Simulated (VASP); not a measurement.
# SiC (P6_3mc) in VASP: single point with PBE

Aim: the single point of SiC with PBE.

All numbers are computed with VASP 6.6.1; they aren't measurements. Logs are shortened: lines on timing, memory, paths and dates and some standing lists are left out, and cuts for length are marked.

**1. The cell of the first run**

The structure is hexagonal, space group P6_3mc (No. 186). Conventional cell: a = 3.076 Å, b = 3.076 Å, c = 10.071 Å, α = 90.00°, β = 90.00°, γ = 120.00°. Within 2.5 Å of Si (site symmetry 3m) lie 4 C at 1.88 to 1.89 Å. Si (site symmetry 3m) has 4 C at 1.88 to 1.89 Å within 2.5 Å. Within 2.5 Å of C (site symmetry 3m) lie 4 Si at 1.88 to 1.89 Å. C (site symmetry 3m) has 4 Si at 1.88 to 1.89 Å within 2.5 Å.

**2. Single point, PBE**

INCAR

```
SYSTEM = SiC
ALGO     = Normal         ! electronic algorithm
EDIFF    = 1E-6           ! SCF threshold, eV
ENCUT    = 600            ! plane-wave cutoff, eV
GGA      = PE             ! functional
GGA_COMPAT= .FALSE.      
ISIF     = 2              ! what is computed and relaxed
ISMEAR   = -1             ! smearing method
LASPH    = .TRUE.         ! aspherical terms in the spheres
LCHARG   = .TRUE.         ! write CHGCAR
LELF     = .TRUE.         ! ELF
LREAL    = .FALSE.        ! projectors in reciprocal space
LVHAR    = .TRUE.       
LWAVE    = .FALSE.        ! write WAVECAR
NBANDS   = 26             ! bands
NELM     = 120            ! most SCF steps
PREC     = Accurate       ! precision mode
SIGMA    = 0.02           ! smearing width, eV
```

KPOINTS

```
k-points
0
G
  12 12 2
  0 0 0
```

POSCAR

```
SiC
1.0
    3.0756941500      0.0000000000      0.0000000000
   -1.5378470700      2.6636292700      0.0000000000
    0.0000000000      0.0000000000     10.0706464800
Si C
4 4
Direct
    0.6666666700      0.3333333300      0.9378419800
    0.3333333300      0.6666666700      0.4378419800
    0.0000000000      0.0000000000      0.6878943800
    0.0000000000      0.0000000000      0.1878943800
    0.6666666700      0.3333333300      0.7498025900
    0.3333333300      0.6666666700      0.2498025900
    0.0000000000      0.0000000000      0.5004600500
    0.0000000000      0.0000000000      0.0004600500
```

Potentials or basis: VASP PAW PBE potentials, release 64 (Si, C).

On the command line:

```sh
> cat potpaw_PBE.64/Si/POTCAR potpaw_PBE.64/C/POTCAR > POTCAR
> mpirun -np 1 vasp_std > vasp.out
```

OUTCAR:

```text
SYSTEM = SiC
   EDIFF = 1E-6
   ENCUT = 600
   GGA = PE
   ISIF = 2
   ISMEAR = -1
   LASPH = .TRUE.
   LREAL = .FALSE.
   NELM = 120
   PREC = Accurate

 ion  position               nearest neighbor table
   1  0.667  0.333  0.938-   8 1.88   8 1.88   8 1.88   5 1.89   3 3.08   3 3.08   3 3.08   4 3.08
                             4 3.08   4 3.08
   2  0.333  0.667  0.438-   7 1.88   7 1.88   7 1.88   6 1.89   4 3.08   4 3.08   4 3.08   3 3.08
                             3 3.08   3 3.08
   3  0.000  0.000  0.688-   5 1.88   5 1.88   5 1.88   7 1.89   1 3.08   1 3.08   1 3.08   2 3.08
                             2 3.08   2 3.08
   4  0.000  0.000  0.188-   6 1.88   6 1.88   6 1.88   8 1.89   2 3.08   2 3.08   2 3.08   1 3.08
                             1 3.08   1 3.08
   5  0.667  0.333  0.750-   3 1.88   3 1.88   3 1.88   1 1.89
   6  0.333  0.667  0.250-   4 1.88   4 1.88   4 1.88   2 1.89
   7  0.000  0.000  0.500-   2 1.88   2 1.88   2 1.88   3 1.89
   8  0.000  0.000  0.000-   1 1.88   1 1.88   1 1.88   4 1.89

  LATTYP: Found a hexagonal cell.
 ALAT       =     3.0756941500
 C/A-ratio  =     3.2742678527

  Lattice vectors:

 A1 = (   3.0756941500,   0.0000000000,   0.0000000000)
 A2 = (  -1.5378470700,   2.6636292700,   0.0000000000)
 A3 = (   0.0000000000,   0.0000000000,  10.0706464800)

Analysis of symmetry for initial positions (statically):
=====================================================================
 Subroutine PRICEL returns:
 Original cell was already a primitive cell.

 Routine SETGRP: Setting up the symmetry group for a
 hexagonal supercell.

 Subroutine GETGRP returns: Found 12 space group operations
 (whereof  6 operations were pure point group operations)
 out of a pool of 24 trial point group operations.

The static configuration has the point symmetry C_3v.
 The point group associated with its full space group is C_6v.

Analysis of symmetry for dynamics (positions and initial velocities):
=====================================================================
 Subroutine PRICEL returns:
 Original cell was already a primitive cell.

 Routine SETGRP: Setting up the symmetry group for a
 hexagonal supercell.

 Subroutine GETGRP returns: Found 12 space group operations
 (whereof  6 operations were pure point group operations)
 out of a pool of 24 trial point group operations.

The dynamic configuration has the point symmetry C_3v.
 The point group associated with its full space group is C_6v.

 Subroutine INISYM returns: Found 12 space group operations
 (whereof  6 operations are pure point group operations),
 and found     1 'primitive' translations

----------------------------------------------------------------------------------------

                                     Primitive cell

  volume of cell :      82.5039

  direct lattice vectors                    reciprocal lattice vectors
     3.075694150  0.000000000  0.000000000     0.325129857  0.187713810  0.000000000
    -1.537847070  2.663629270  0.000000000     0.000000000  0.375427621  0.000000000
     0.000000000  0.000000000 10.070646480     0.000000000  0.000000000  0.099298491

  length of vectors
     3.075694150  3.075694149 10.070646480     0.375427621  0.375427621  0.099298491

  position of ions in fractional coordinates (direct lattice)
     0.666666670  0.333333330  0.937841980
     0.333333330  0.666666670  0.437841980
     0.000000000  0.000000000  0.687894380
     0.000000000  0.000000000  0.187894380
     0.666666670  0.333333330  0.749802590
     0.333333330  0.666666670  0.249802590
     0.000000000  0.000000000  0.500460050
     0.000000000  0.000000000  0.000460050

  ion indices of the primitive-cell ions
   primitive index   ion index
                 1           1
                 2           2
                 3           3
                 4           4
                 5           5
                 6           6
                 7           7
                 8           8

----------------------------------------------------------------------------------------

 KPOINTS: k-points

Automatic generation of k-mesh.
 Grid dimensions read from file:
 generate k-points for:   12   12    2

 Generating k-lattice:

  Cartesian coordinates                     Fractional coordinates (reciprocal lattice)
     0.027094155  0.015642817  0.000000000     0.083333333  0.000000000  0.000000000
     0.000000000  0.031285635  0.000000000     0.000000000  0.083333333  0.000000000
     0.000000000  0.000000000  0.049649246     0.000000000  0.000000000  0.500000000

  Length of vectors
     0.031285635  0.031285635  0.049649246

  Shift w.r.t. Gamma in fractional coordinates (k-lattice)
     0.000000000  0.000000000  0.000000000

 Subroutine IBZKPT returns following result:
 ===========================================

 Found     38 irreducible k-points:

 Following reciprocal coordinates:
            Coordinates               Weight
  0.000000  0.000000  0.000000      1.000000
  0.083333  0.000000  0.000000      6.000000
  0.166667  0.000000  0.000000      6.000000
  0.250000  0.000000  0.000000      6.000000
  0.333333  0.000000  0.000000      6.000000
  0.416667  0.000000  0.000000      6.000000
[... 16 lines left out ...]
  0.250000  0.000000  0.500000      6.000000
  0.333333  0.000000  0.500000      6.000000
 [... further k-points ...]
   k-points           NKPTS =     38   k-points in BZ     NKDIM =     38   number of bands    NBANDS=     26
   number of dos      NEDOS =    301   number of ions     NIONS =      8
   total plane-waves  NPLWV =  62720
   dimension x,y,z NGX =    28 NGY =   28 NGZ =   80
   dimension x,y,z NGXF=    56 NGYF=   56 NGZF=  160
   ions per type =               4   4
   NGX,Y,Z   is equivalent  to a cutoff of  15.13, 15.13, 13.21 a.u.
   NGXF,Y,Z  is equivalent  to a cutoff of  30.27, 30.27, 26.41 a.u.
 SYSTEM =  SiC
   PREC   = accura    normal or accurate (medium, high low for compatibility)
   ISTART =      0    job   : 0-new  1-cont  2-samecut
   ICHARG =      2    charge: 1-file 2-atom 10-const
   ISPIN  =      1    spin polarized calculation?
   LNONCOLLINEAR =      F non collinear calculations
   LSORBIT =      F    spin-orbit coupling
   LASPH  =      T    aspherical Exc in radial PAW
   ENCUT  =  600.0 eV  44.10 Ry    6.64 a.u.   6.14  6.14 20.11*2*pi/ulx,y,z
   NELM   =    120;   NELMIN=  2; NELMDL= -5     # of ELM steps
   EDIFF  = 0.1E-05   stopping-criterion for ELM
   LREAL  =      F    real-space projection
   EDIFFG = 0.1E-04   stopping-criterion for IOM
   NSW    =      0    number of steps for IOM
   IBRION =     -1    ionic relax: 0-MD 1-quasi-New 2-CG
   NFREE  =      0    steps in history (QN), initial steepest desc. (CG)
   ISIF   =      2    stress and relaxation
   ISYM   =      2    0-nonsym 1-usesym 2-fastsym
   POTIM  = 0.5000    time-step for ionic-motion
   TEBEG  =    0.0;   TEEND  =   0.0 temperature during run
   PSTRESS=    0.0 pullay stress
   NELECT =      32.0000    total number of electrons
   NUPDOWN=      -1.0000    fix difference up-down
   EMIN   =  10.00;   EMAX   =-10.00  energy-range for DOS
   EFERMI =   0.00;   METHOD = LEGACY
   ISMEAR =    -1;   SIGMA  =   0.02  broadening in eV -4-tet -1-fermi 0-gaus
   EFERMI_NEDOS =   21; number of points for ismear=-14 and -15
   IALGO  =     38    algorithm
   IMIX   =      4    mixing-type and parameters
     AMIX     =   0.40;   BMIX     =  1.00
     AMIX_MAG =   1.60;   BMIX_MAG =  1.00
  volume/ion in A,a.u.               =      10.31        69.60
  Fermi-wavevector in a.u.,A,eV,Ry     =   1.193897  2.256138 19.393597  1.425389
  Thomas-Fermi vector in A             =   2.329900
   LORBIT       =      0    0 simple, 1 ext, 2 COOP (PROOUT), +10 PAW based schemes
   GGA     = PE    functional components
   LHFCALC =     F    Hartree Fock is set to
   AEXX    =    0.0000 exact exchange contribution
   IVDW    =     0    specifies the selected vdW correction
   LEPSILON=     F    determine dielectric tensor
   LRPA    =     F    only Hartree local field effects (RPA)
 non-spin polarized calculation
  energy-cutoff  :      600.00
  volume of cell :       82.50
 maximum number of plane-waves:      2790
 NGX is ok and might be reduce to    28

 number of electron      32.0000001 magnetization

 Free energy of the ion-electron system (eV)
  ---------------------------------------------------
  ext. energy  EPLUGINS =         0.00000000
  ---------------------------------------------------
  free energy    TOTEN  =       -60.23638964 eV

  energy without entropy =      -60.23638964  energy(sigma->0) =      -60.23638964

 E-fermi :   8.6382     XC(G=0): -11.3672

 val. band max:        8.2101168296   @ k =   0.0000   0.0000   0.0000
 cond. band min:      10.4360703157   @ k =   0.5000   0.0000   0.0000
 fundamental gap:      2.2259534861
 Fermi energy:         8.6382143183

 k-point     1 :       0.0000    0.0000    0.0000
  band No.  band energies     occupation
      1      -7.2958      2.00000
      2      -6.1160      2.00000
      3      -6.0795      2.00000
      4      -3.7194      2.00000
      5      -0.4175      2.00000
      6       3.8228      2.00000
[... 18 lines left out ...]
     25      15.6252      0.00000
     26      16.2835      0.00000

 k-point     2 :       0.0833    0.0000    0.0000
  band No.  band energies     occupation
      1      -7.1749      2.00000
      2      -5.9991      2.00000
      3      -5.9620      2.00000
      4      -3.6172      2.00000
      5      -0.3064      2.00000
      6       3.8607      2.00000
[... 18 lines left out ...]
     25      15.6633      0.00000
[... 608 lines left out ...]
     25      16.8013      0.00000
     26      16.8013      0.00000

 k-point    24 :       0.3333    0.0000    0.5000
  band No.  band energies     occupation
      1      -5.1523      2.00000
      2      -5.1523      2.00000
      3      -3.1507      2.00000
      4      -3.1507      2.00000
      5       1.1634      2.00000
      6       1.1634      2.00000
[... 18 lines left out ...]
     25      16.5759      0.00000
     26      16.5759      0.00000

 [... further k-points ...]

------------------------ aborting loop because EDIFF is reached ----------------------------------------

  FORCE on cell =-STRESS in cart. coord.  units (eV):
  Direction    XX          YY          ZZ          XY          YZ          ZX
  --------------------------------------------------------------------------------------
  -------------------------------------------------------------------------------------
  Total        1.9364800      1.9364800      1.8796319      0.0000000      0.0000000     -0.0000000
  in kB       37.6053228     37.6053228     36.5013656      0.0000001      0.0000000     -0.0000000
  external PRESSURE =      37.2373371 kB  Pullay stress =       0.0000000 kB

 VOLUME and BASIS-vectors are now :
 -----------------------------------------------------------------------------
  energy-cutoff  :      600.00
  volume of cell :       82.50
      direct lattice vectors                 reciprocal lattice vectors
     3.075694150  0.000000000  0.000000000     0.325129857  0.187713810  0.000000000
    -1.537847070  2.663629270  0.000000000     0.000000000  0.375427621  0.000000000
     0.000000000  0.000000000 10.070646480     0.000000000  0.000000000  0.099298491

 POSITION                                       TOTAL-FORCE (eV/Angst)
 -----------------------------------------------------------------------------------
      1.53785      0.88788      9.44468         0.000000      0.000000     -0.003260
     -0.00000      1.77575      4.40935         0.000000      0.000000     -0.003260
      0.00000      0.00000      6.92754         0.000000     -0.000000      0.000419
      0.00000      0.00000      1.89222         0.000000     -0.000000      0.000419
      1.53785      0.88788      7.55100         0.000000     -0.000000      0.004422
     -0.00000      1.77575      2.51567        -0.000000      0.000000      0.004422
      0.00000      0.00000      5.03996         0.000000     -0.000000     -0.001581
      0.00000      0.00000      0.00463        -0.000000      0.000000     -0.001581
 -----------------------------------------------------------------------------------
    total drift:                                0.000000      0.000000      0.000069

  FREE ENERGIE OF THE ION-ELECTRON SYSTEM (eV)
  ---------------------------------------------------
  free  energy   TOTEN  =       -60.2363896419 eV

  energy  without entropy=      -60.2363896419  energy(sigma->0) =      -60.23638964
```

Run time: 94 s. Hardware: 1 thread of Intel Xeon (Emerald Rapids), shared host; peak memory 0.26 GiB.

What came out:

```
Free energy            : -60.2364 eV
Pressure               : 3.7 GPa
Largest force          : 0.004 eV/Å
Band gap on the k mesh : 2.23 eV (least direct gap 3.35 eV)
```

Forces on the atoms (eV/Å):
```
Si   0.000  0.000 -0.003
Si   0.000  0.000 -0.003
Si   0.000  0.000  0.000
Si   0.000  0.000  0.000
C    0.000  0.000  0.004
C    0.000  0.000  0.004
C    0.000  0.000 -0.002
C    0.000  0.000 -0.002
```

Levels at points of the mesh, in eV from the valence-band top:
```csv
k point,band 14,band 15,band 16,band 17,band 18,band 19
"(0.00, 0.00, 0.00)",-0.05,0.00,0.00,5.12,5.70,6.32
"(0.50, 0.00, 0.00)",-2.22,-1.58,-1.12,2.23,2.36,4.23
"(0.00, 0.00, 0.50)",-0.21,-0.21,-0.21,5.32,5.32,6.79
"(0.50, 0.00, 0.50)",-2.50,-1.55,-1.55,2.64,2.64,4.22
```

Caveat: the cell stands under pressure. A k mesh can miss the band edges.
